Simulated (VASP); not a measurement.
Crystal: SiSbSe.

```xyz
3
Lattice="4.2974 0.0000 0.0000 -2.1487 3.7217 0.0000 0.0000 0.0000 5.3544" Properties=species:S:1:pos:R:3 pbc="T T T"
Si    0.0000    0.0000    0.0000
Sb    0.0000    2.4811    2.6772
Se    0.0000    2.4811    0.0000
```

The cell was generated, and may not be a known phase.

```yaml
Program: VASP 6.6.1
Task: relaxation of cell and atoms
Functional: PBE
Potentials_or_basis: VASP PAW PBE potentials, release 64 (Si, Sb, Se)
Cutoff: 500 eV
k_mesh: 5 × 5 × 4
Occupations: gaussian, width 0.2 eV
Spin: no spin polarisation
```

At the start: pressure 5.9 GPa; volume 28.55 Å³/atom.

Q: How do energy, volume and symmetry change on relaxing?

A: Over 3 steps the energy falls by 76.0 meV/atom and the volume is 32.25 Å³/atom (+13.0 %); space group P-6m2 (No. 187, to 0.1 Å) before and after.

Step by step:
```csv
step,energy change (eV),largest force (eV/Å),pressure (GPa),volume (Å³)
1,0.0000,0.0000,5.85,85.64
2,-0.2218,0.0000,-0.71,99.12
3,-0.2280,0.0000,0.06,96.75
```

Final structure:
```
Si Sb Se
1.0
     4.40887    0.00000    0.00000
    -2.20444    3.81820    0.00000
     0.00000    0.00000    5.74704
Si Sb Se
1 1 1
Direct
  0.00000 0.00000 0.00000
  0.33333 0.66667 0.50000
  0.33333 0.66667 0.00000
```

Caveat: an odd number of electrons without spin polarisation forces a metal; a magnetic or distorted state may lie lower.

Cost: the PBE cell relaxation behind this (3 atoms in its input) took 41 s on one MPI rank of Intel Xeon 8481C. Command: `mpirun -np 1 vasp_std > vasp.out`. The host was shared with other jobs, which can slow a run.
